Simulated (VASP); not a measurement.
## Cr: single point with PBE

Crystal: Cr.

```
Cr
1.0
     4.34373    0.00000    0.00000
    -2.17187    3.76178    0.00000
     0.00000    0.00000    2.34994
Cr
3
Direct
  0.00000 0.00000 0.00000
  0.33333 0.66667 0.50000
  0.66667 0.33333 0.50000
```

This isn't the form of Cr at room conditions, which is bcc.

```json
{
  "Program": "VASP 6.6.1",
  "Task": "single point",
  "Functional": "PBE",
  "Potentials or basis": "VASP PAW PBE potentials, release 64 (Cr_pv)",
  "Cutoff": "520 eV",
  "k mesh": "10 × 10 × 15",
  "Occupations": "fermi-dirac, width 0.1 eV",
  "Spin": "no spin polarisation",
  "Dipole correction": "no",
  "Further INCAR settings": "ALGO = Normal; EDIFF = 1e-06; NBANDS = 25"
}
```

```json
{"Pressure": "-15.7 GPa", "Band gap on the k mesh": "zero (bands 18 and 19 overlap by 0.59 eV)"}
```

Stress tensor (GPa, compression positive):
```
-15.44   0.00   0.00
  0.00 -15.44   0.00
  0.00   0.00 -16.10
```

Levels at points of the mesh, in eV from the Fermi level:
```csv
k point,band 15,band 16,band 17,band 18,band 19,band 20,band 21,band 22
"(0.00, 0.00, 0.00)",-1.89,-1.89,-1.64,-0.28,-0.28,1.20,1.20,1.24
"(0.50, 0.00, 0.00)",-1.76,-1.61,-1.43,0.31,0.69,1.20,1.31,1.36
```

It took 2.3 min on 1 thread of Intel Xeon 8259CL, with other jobs on the host, peak memory 0.21 GiB.

Caveat: the cell stands under tension; the run has no spin polarisation. Spin polarisation is off, so any magnetic state and its effect on volume and gap are missing.
